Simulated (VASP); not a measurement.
# Ba8LiTi8O24 (a cell with a defect) in VASP: further runs

The runs below take Ba8LiTi8O24 (a cell with a defect) through single point, with PBE.

Everything below comes from runs of VASP 6.6.1. Logs are shortened: lines on timing, memory, paths and dates and some standing lists are left out, and cuts for length are marked.

### Step 1. The cell of the first run

The cell holds a defect, 41 atoms: a = 7.940 Å, b = 7.940 Å, c = 7.940 Å, α = 90.00°, β = 90.00°, γ = 90.00°.

### Step 2. Single point, PBE

INCAR

```
SYSTEM = Ba8LiTi8O24
PREC     = Accurate       ! precision mode
ENCUT    = 650            ! plane-wave cutoff, eV
EDIFF    = 1E-6           ! SCF threshold, eV
ISMEAR   = -1             ! smearing method
SIGMA    = 0.05           ! smearing width, eV
LREAL    = Auto         
LASPH    = .TRUE.         ! aspherical terms in the spheres
NELM     = 120            ! most SCF steps
ALGO     = Normal         ! electronic algorithm
ISIF     = 2              ! what is computed and relaxed
LWAVE    = .FALSE.        ! write WAVECAR
LCHARG   = .FALSE.        ! write CHGCAR
GGA      = PE             ! functional
NELECT   = 322.0        
NBANDS   = 188            ! bands
GGA_COMPAT= .FALSE.      
KPAR     = 2            
NCORE    = 2
```

KPOINTS

```
regular mesh
0
G
  2 2 2
  0 0 0
```

POSCAR

```
Ba8LiTi8O24
1.0
    7.9400000000      0.0000000000      0.0000000000
    0.0000000000      7.9400000000      0.0000000000
    0.0000000000      0.0000000000      7.9400000000
Ba Ti O Li
8 8 24 1
Direct
    0.0158312343     -0.0156675063      0.0318136020
   -0.0064987406      0.0044458438      0.5080478589
    0.0150503778      0.4865617128     -0.0177329975
   -0.0597229219      0.5329848866      0.5509193955
    0.5298488665     -0.0004030227     -0.0035642317
    0.4875818640     -0.0176700252      0.4930730479
    0.4941183879      0.4978841310     -0.0145843829
    0.5126448363      0.5038287154      0.4981989924
    0.2613853904      0.2163602015      0.2299244332
    0.2570403023      0.2259068010      0.7437909320
    0.2144080605      0.7203778338      0.2178337531
    0.2559823678      0.7573047859      0.7179722922
    0.7527581864      0.2447355164      0.2407556675
    0.7795591940      0.2386146096      0.7590428212
    0.7402267003      0.7076322418      0.2289168766
    0.7399118388      0.7566498741      0.7502644836
    0.2573425693      0.2171788413     -0.0116372796
   -0.0080226700      0.2749622166      0.2317884131
    0.2277833753     -0.0337783375      0.2484634761
    0.2222292191      0.2095591940      0.4999118388
   -0.0004785894      0.2559193955      0.7688287154
    0.2551637280      0.0034634761      0.7473299748
    0.2352392947      0.7246473552     -0.0104282116
   -0.0058942065      0.7533627204      0.2497607053
    0.2363979849      0.4814735516      0.2723173804
    0.2245591940      0.7585138539      0.5076574307
    0.0243073048      0.7798110831      0.7558564232
    0.2558942065      0.5072292191      0.7577204030
    0.7290050378      0.2260705290     -0.0082241814
    0.4847355164      0.2864987406      0.2174685139
    0.7178211587      0.0165617128      0.2389294710
    0.7584634761      0.2385264484      0.4913476071
    0.4891687657      0.2294458438      0.7399748111
    0.7633375315     -0.0102141058      0.7769899244
    0.7554659950      0.7269647355      0.0084382872
    0.5112720403      0.7253022670      0.2369647355
    0.7508690176      0.4735768262      0.2080352645
    0.7544584383      0.7645591940      0.4967254408
    0.5116876574      0.7494836272      0.7157934509
    0.7886020151      0.4893954660      0.7778841310
    0.1237657431      0.3689420655      0.4027455919
```

Potentials or basis: VASP PAW PBE potentials, release 64 (Ba_sv, Ti_sv, O, Li_sv).

The run is started by

```console
$ cat potpaw_PBE.64/Ba_sv/POTCAR potpaw_PBE.64/Ti_sv/POTCAR potpaw_PBE.64/O/POTCAR potpaw_PBE.64/Li_sv/POTCAR > POTCAR
$ mpirun -np 4 vasp_std > vasp.out
```

OUTCAR:

```text
SYSTEM = Ba8LiTi8O24
   PREC = Accurate
   ENCUT = 650
   EDIFF = 1E-6
   ISMEAR = -1
   LREAL = Auto
   LASPH = .TRUE.
   NELM = 120
   ISIF = 2
   GGA = PE
   NELECT = 322.0

 ion  position               nearest neighbor table
   1  0.016  0.984  0.032-  19 2.41  24 2.53  17 2.69  23 2.72  27 2.73  18 2.81  34 2.85  31 2.89
                            35 2.91  22 2.96  29 3.00  21 3.00  11 3.01   9 3.11  13 3.37  15 3.47
   2  0.994  0.004  0.508-  20 2.44  32 2.64  27 2.67  26 2.68  38 2.69  19 2.79  34 2.81  22 2.82
                            24 2.86  21 2.88  31 3.06  18 3.07  41 3.19  14 3.21  12 3.31  10 3.31
   3  0.015  0.487  0.982-  40 2.42  21 2.50  23 2.58  18 2.60  28 2.62  37 2.76  35 2.82  17 2.88
                            25 2.90  27 2.94  24 3.00  29 3.07  11 3.07  14 3.24  10 3.40  15 3.42
   4  0.940  0.533  0.551-  40 2.19  41 2.28  38 2.40  27 2.63  32 2.79  21 2.84  16 2.86  26 2.90
                            24 2.99  28 3.00  14 3.13  37 3.15  25 3.25  18 3.28  15 3.31  12 3.35
   5  0.530  1.000  0.996-  29 2.39  31 2.44  34 2.55  33 2.75  17 2.77  35 2.81  30 2.90  36 2.90
                            22 2.94  39 2.99  19 3.13  23 3.20  16 3.21  13 3.27   9 3.31  14 3.33
   6  0.488  0.982  0.493-  39 2.57  38 2.74  31 2.74  22 2.74  26 2.74  33 2.77  20 2.77  19 2.84
                            36 2.89  32 2.96  12 3.12  34 3.14  30 3.26   9 3.32  10 3.32  16 3.38
   7  0.494  0.498  0.985-  30 2.49  28 2.62  36 2.70  37 2.71  23 2.73  35 2.77  29 2.85  40 2.86
                            33 2.89  17 2.92  39 2.93  25 3.06  15 3.21  11 3.39  16 3.39  10 3.45
   8  0.513  0.504  0.498-  39 2.61  36 2.72  38 2.82  30 2.83  25 2.84  32 2.87  28 2.90  33 2.91
                            37 2.99  26 3.05  40 3.12  15 3.23  20 3.28  12 3.35  41 3.35  16 3.36
   9  0.261  0.216  0.230-  30 1.86  17 1.92  19 2.01  41 2.13  25 2.14  20 2.17  18 2.19   1 3.11
                             5 3.31   6 3.32   7 3.49   2 3.50   3 3.51   8 3.71
  10  0.257  0.226  0.744-  22 1.77  33 1.84  17 1.94  20 1.96  21 2.07  28 2.24   2 3.31   6 3.32
                             3 3.40   7 3.45   5 3.46   1 3.55   8 3.58   4 3.82
  11  0.214  0.720  0.218-  24 1.79  23 1.82  25 1.95  19 1.97  26 2.32  36 2.36   1 3.01   3 3.07
                             7 3.39   2 3.67   8 3.68   6 3.72   4 3.73   5 3.78
  12  0.256  0.757  0.718-  26 1.69  27 1.87  22 1.97  28 2.01  39 2.03  23 2.18   6 3.12   2 3.31
                             4 3.35   8 3.35   7 3.51   3 3.56   1 3.62   5 3.65
  13  0.753  0.245  0.241-  31 1.83  37 1.84  18 1.92  32 1.99  29 1.99  30 2.16   5 3.27   1 3.37
                             2 3.43   8 3.47   3 3.50   7 3.52   6 3.58   4 3.68
  14  0.780  0.239  0.759-  21 1.75  29 1.89  34 1.99  40 2.00  32 2.13  33 2.31   4 3.13   2 3.21
                             3 3.24   5 3.33   1 3.51   7 3.55   8 3.64   6 3.74
  15  0.740  0.708  0.229-  35 1.76  36 1.82  37 1.87  24 2.05  38 2.18   7 3.21   8 3.23   4 3.31
                             5 3.40   3 3.42   1 3.47   6 3.63   2 3.81
  16  0.740  0.757  0.750-  39 1.83  34 1.87  38 2.02  35 2.07  40 2.17  27 2.27   4 2.86   5 3.21
                             8 3.36   6 3.38   7 3.39   2 3.41   3 3.57   1 3.61
  17  0.257  0.217  0.988-   9 1.92  10 1.94   1 2.69   5 2.77   3 2.88   7 2.92
  18  0.992  0.275  0.232-  41 1.87  13 1.92   9 2.19   3 2.60   1 2.81   2 3.07   4 3.28
  19  0.228  0.966  0.248-  11 1.97   9 2.01   1 2.41   2 2.79   6 2.84   5 3.13
  20  0.222  0.210  0.500-  41 1.68  10 1.96   9 2.17   2 2.44   6 2.77   8 3.28
  21  1.000  0.256  0.769-  14 1.75  10 2.07   3 2.50   4 2.84   2 2.88   1 3.00
  22  0.255  0.003  0.747-  10 1.77  12 1.97   6 2.74   2 2.82   5 2.94   1 2.96
  23  0.235  0.725  0.990-  11 1.82  12 2.18   3 2.58   1 2.72   7 2.73   5 3.20
  24  0.994  0.753  0.250-  11 1.79  15 2.05   1 2.53   2 2.86   4 2.99   3 3.00
  25  0.236  0.481  0.272-  41 1.63  11 1.95   9 2.14   8 2.84   3 2.90   7 3.06   4 3.25
  26  0.225  0.759  0.508-  12 1.69  11 2.32   2 2.68   6 2.74   4 2.90   8 3.05
  27  0.024  0.780  0.756-  12 1.87  16 2.27   4 2.63   2 2.67   1 2.73   3 2.94
  28  0.256  0.507  0.758-  12 2.01  10 2.24   7 2.62   3 2.62   8 2.90   4 3.00
  29  0.729  0.226  0.992-  14 1.89  13 1.99   5 2.39   7 2.85   1 3.00   3 3.07
  30  0.485  0.286  0.217-   9 1.86  13 2.16   7 2.49   8 2.83   5 2.90   6 3.26
  31  0.718  0.017  0.239-  13 1.83   5 2.44   6 2.74   1 2.89   2 3.06
  32  0.758  0.239  0.491-  13 1.99  14 2.13   2 2.64   4 2.79   8 2.87   6 2.96
  33  0.489  0.229  0.740-  10 1.84  14 2.31   5 2.75   6 2.77   7 2.89   8 2.91
  34  0.763  0.990  0.777-  16 1.87  14 1.99   5 2.55   2 2.81   1 2.85   6 3.14
  35  0.755  0.727  0.008-  15 1.76  16 2.07   7 2.77   5 2.81   3 2.82   1 2.91
  36  0.511  0.725  0.237-  15 1.82  11 2.36   7 2.70   8 2.72   6 2.89   5 2.90
  37  0.751  0.474  0.208-  13 1.84  15 1.87   7 2.71   3 2.76   8 2.99   4 3.15
  38  0.754  0.765  0.497-  16 2.02  15 2.18   4 2.40   2 2.69   6 2.74   8 2.82
  39  0.512  0.749  0.716-  16 1.83  12 2.03   6 2.57   8 2.61   7 2.93   5 2.99
  40  0.789  0.489  0.778-  14 2.00  16 2.17   4 2.19   3 2.42   7 2.86   8 3.12
  41  0.124  0.369  0.403-  25 1.63  20 1.68  18 1.87   9 2.13   4 2.28   2 3.19   8 3.35   3 3.57

  LATTYP: Found a simple cubic cell.
 ALAT       =     7.9400000000

  Lattice vectors:

 A1 = (   7.9400000000,   0.0000000000,   0.0000000000)
 A2 = (   0.0000000000,   7.9400000000,   0.0000000000)
 A3 = (   0.0000000000,   0.0000000000,   7.9400000000)

Analysis of symmetry for initial positions (statically):
=====================================================================
 Subroutine PRICEL returns:
[... 162 lines left out ...]
  0.500000  0.500000  0.000000      1.000000
  0.000000  0.500000  0.500000      1.000000
  0.500000  0.000000  0.500000      1.000000
  0.500000  0.500000  0.500000      1.000000
   k-points           NKPTS =      8   k-points in BZ     NKDIM =      8   number of bands    NBANDS=    188
   number of dos      NEDOS =    301   number of ions     NIONS =     41
   total plane-waves  NPLWV = 343000
   dimension x,y,z NGX =    70 NGY =   70 NGZ =   70
   dimension x,y,z NGXF=   140 NGYF=  140 NGZF=  140
   ions per type =               8   8  24   1
   NGX,Y,Z   is equivalent  to a cutoff of  14.66, 14.66, 14.66 a.u.
   NGXF,Y,Z  is equivalent  to a cutoff of  29.31, 29.31, 29.31 a.u.
 SYSTEM =  Ba8LiTi8O24
   PREC   = accura    normal or accurate (medium, high low for compatibility)
   ISTART =      0    job   : 0-new  1-cont  2-samecut
   ICHARG =      2    charge: 1-file 2-atom 10-const
   ISPIN  =      1    spin polarized calculation?
   LNONCOLLINEAR =      F non collinear calculations
   LSORBIT =      F    spin-orbit coupling
   LASPH  =      T    aspherical Exc in radial PAW
   ENCUT  =  650.0 eV  47.77 Ry    6.91 a.u.  16.51 16.51 16.51*2*pi/ulx,y,z
   NELM   =    120;   NELMIN=  2; NELMDL= -5     # of ELM steps
   EDIFF  = 0.1E-05   stopping-criterion for ELM
   LREAL  =      T    real-space projection
   EDIFFG = 0.1E-04   stopping-criterion for IOM
   NSW    =      0    number of steps for IOM
   IBRION =     -1    ionic relax: 0-MD 1-quasi-New 2-CG
   NFREE  =      0    steps in history (QN), initial steepest desc. (CG)
   ISIF   =      2    stress and relaxation
   ISYM   =      2    0-nonsym 1-usesym 2-fastsym
   POTIM  = 0.5000    time-step for ionic-motion
   TEBEG  =    0.0;   TEEND  =   0.0 temperature during run
   PSTRESS=    0.0 pullay stress
   NELECT =     322.0000    total number of electrons
   NUPDOWN=      -1.0000    fix difference up-down
   EMIN   =  10.00;   EMAX   =-10.00  energy-range for DOS
   EFERMI =   0.00;   METHOD = LEGACY
   ISMEAR =    -1;   SIGMA  =   0.05  broadening in eV -4-tet -1-fermi 0-gaus
   EFERMI_NEDOS =   21; number of points for ismear=-14 and -15
   IALGO  =     38    algorithm
   IMIX   =      4    mixing-type and parameters
     AMIX     =   0.40;   BMIX     =  1.00
     AMIX_MAG =   1.60;   BMIX_MAG =  1.00
  volume/ion in A,a.u.               =      12.21        82.39
  Fermi-wavevector in a.u.,A,eV,Ry     =   1.413209  2.670577 27.172993  1.997159
  Thomas-Fermi vector in A             =   2.534878
   LORBIT       =      0    0 simple, 1 ext, 2 COOP (PROOUT), +10 PAW based schemes
   GGA     = PE    functional components
   LHFCALC =     F    Hartree Fock is set to
   AEXX    =    0.0000 exact exchange contribution
   IVDW    =     0    specifies the selected vdW correction
   LEPSILON=     F    determine dielectric tensor
   LRPA    =     F    only Hartree local field effects (RPA)
 non-spin polarized calculation
  energy-cutoff  :      650.00
  volume of cell :      500.57
 maximum number of plane-waves:     18882
 NGX is ok and might be reduce to    70

 number of electron     322.0000007 magnetization

 Free energy of the ion-electron system (eV)
  ---------------------------------------------------
  ext. energy  EPLUGINS =         0.00000000
  ---------------------------------------------------
  free energy    TOTEN  =      -316.33005357 eV

  energy without entropy =     -316.33005353  energy(sigma->0) =     -316.33005355

 E-fermi :   5.1330     XC(G=0): -11.3630

 val. band max:        4.2866899375   @ k =   0.0000   0.0000   0.0000
 cond. band min:       5.9679254441   @ k =   0.0000   0.0000   0.0000
 fundamental gap:      1.6812355066
 Fermi energy:         5.1329795242

 k-point     1 :       0.0000    0.0000    0.0000
  band No.  band energies     occupation
      1     -52.8116      2.00000
      2     -52.5883      2.00000
      3     -52.3442      2.00000
      4     -52.0966      2.00000
      5     -52.0545      2.00000
      6     -51.8749      2.00000
[... 1397 lines left out ...]
    172       7.5330      0.00000
    173       7.6186      0.00000
 [bands above 173 left out]

------------------------ aborting loop because EDIFF is reached ----------------------------------------

  FORCE on cell =-STRESS in cart. coord.  units (eV):
  Direction    XX          YY          ZZ          XY          YZ          ZX
  --------------------------------------------------------------------------------------
  -------------------------------------------------------------------------------------
  Total       56.9992465     53.1090079     54.6758996     -3.7096547      2.9114840     -5.1343552
  in kB      182.4392129    169.9876084    175.0028060    -11.8736042      9.3188749    -16.4336861
  external PRESSURE =     175.8098758 kB  Pullay stress =       0.0000000 kB

 VOLUME and BASIS-vectors are now :
 -----------------------------------------------------------------------------
  energy-cutoff  :      650.00
  volume of cell :      500.57
      direct lattice vectors                 reciprocal lattice vectors
     7.940000000  0.000000000  0.000000000     0.125944584  0.000000000  0.000000000
     0.000000000  7.940000000  0.000000000     0.000000000  0.125944584  0.000000000
     0.000000000  0.000000000  7.940000000     0.000000000  0.000000000  0.125944584

 POSITION                                       TOTAL-FORCE (eV/Angst)
 -----------------------------------------------------------------------------------
      0.12570      7.81560      0.25260        -2.152495      0.714106     -3.000676
      7.88840      0.03530      4.03390        -0.792654     -1.112858     -0.861166
      0.11950      3.86330      7.79920         0.302008      0.281436      1.552644
      7.46580      4.23190      4.37430         4.417958     -0.635116     -3.954994
      4.20700      7.93680      7.91170        -2.681047     -1.224653     -0.094666
      3.87140      7.79970      3.91500         1.078398      1.168184     -1.155885
[... 33 lines left out ...]
      6.26150      3.88580      6.17640        -4.189224      0.787691      0.529249
      0.98270      2.92940      3.19780        -1.412260      0.280459      0.641959
 -----------------------------------------------------------------------------------
    total drift:                                0.067987      0.000222     -0.035363

  FREE ENERGIE OF THE ION-ELECTRON SYSTEM (eV)
  ---------------------------------------------------
  free  energy   TOTEN  =      -316.3300535733 eV

  energy  without entropy=     -316.3300535297  energy(sigma->0) =     -316.33005355
```

Wall time 21 min (4 MPI ranks of AMD EPYC 9755, shared host); peak memory 0.61 GiB.

Results:

| Quantity | Value |
| --- | --- |
| Free energy | -316.3301 eV |
| Largest force | 5.964 eV/Å |

Forces in eV/Å, atoms in the order of the input:
```
Ba  -2.152  0.714 -3.001
Ba  -0.793 -1.113 -0.861
Ba   0.302  0.281  1.553
Ba   4.418 -0.635 -3.955
Ba  -2.681 -1.225 -0.095
Ba   1.078  1.168 -1.156
Ba  -0.142 -0.490 -0.668
Ba  -1.550 -1.544 -0.331
Ti   1.094  0.250 -1.376
Ti   1.382  1.877 -0.357
Ti   2.572 -0.376  1.712
Ti  -1.668 -1.752  3.813
Ti   0.557 -1.483  0.824
Ti  -2.974 -0.457  0.372
Ti  -0.157  1.212  1.199
Ti   1.226  1.655  0.680
O   -0.589  0.653  2.040
O    0.988 -1.772  0.554
O    2.257  2.182  0.390
O    1.632  0.987 -0.797
O    0.980 -1.242 -0.905
O    0.111 -1.789  0.340
O    0.930  0.808  1.774
O   -1.348 -1.206  0.215
O    0.825  1.486 -1.177
O    0.824 -0.878 -3.326
O   -2.322 -0.924  0.051
O    0.080 -0.536 -1.712
O    1.345  1.386 -0.805
O   -0.536 -2.173  1.861
O    1.140 -1.088  0.713
O   -0.578  0.932  1.151
O    0.867  0.940 -0.494
O   -0.075 -0.673 -1.288
O   -0.003  1.072 -2.609
O   -0.806  0.109  0.571
O   -0.236  3.231  1.475
O   -0.666 -0.613  0.845
O    0.270 -0.045  1.606
O   -4.189  0.788  0.529
Li  -1.412  0.280  0.642
```

Levels at points of the mesh, in eV from the Fermi level:
```tsv
k point	band 157	band 158	band 159	band 160	band 161	band 162	band 163	band 164	band 165	band 166
(0.00, 0.00, 0.00)	-1.11	-1.06	-1.04	-0.92	-0.85	0.83	1.24	1.32	1.32	1.54
(0.50, 0.00, 0.00)	-1.29	-1.23	-1.10	-1.06	-0.94	0.85	1.40	1.60	1.66	1.69
(0.00, 0.50, 0.00)	-1.29	-1.18	-1.14	-1.04	-0.99	1.14	1.29	1.41	1.60	1.67
(0.00, 0.00, 0.50)	-1.28	-1.20	-1.14	-1.04	-0.88	1.07	1.44	1.55	1.60	1.72
(0.50, 0.50, 0.00)	-1.35	-1.30	-1.21	-1.15	-1.07	1.19	1.45	1.66	1.74	1.81
(0.00, 0.50, 0.50)	-1.32	-1.23	-1.15	-1.13	-1.05	1.29	1.52	1.60	1.71	1.83
(0.50, 0.00, 0.50)	-1.36	-1.24	-1.20	-1.07	-1.04	1.25	1.58	1.66	1.69	1.73
(0.50, 0.50, 0.50)	-1.37	-1.26	-1.24	-1.19	-1.10	1.35	1.60	1.68	1.80	1.83
```

Caveat: the cell carries a net charge on a neutralising background, which shifts energy and pressure; the cell is charged against a uniform background, so pressure and absolute levels hang on convention; spin-orbit coupling is left out, which moves the levels of the heavy elements.

(Part 1 of 2 ends here.)
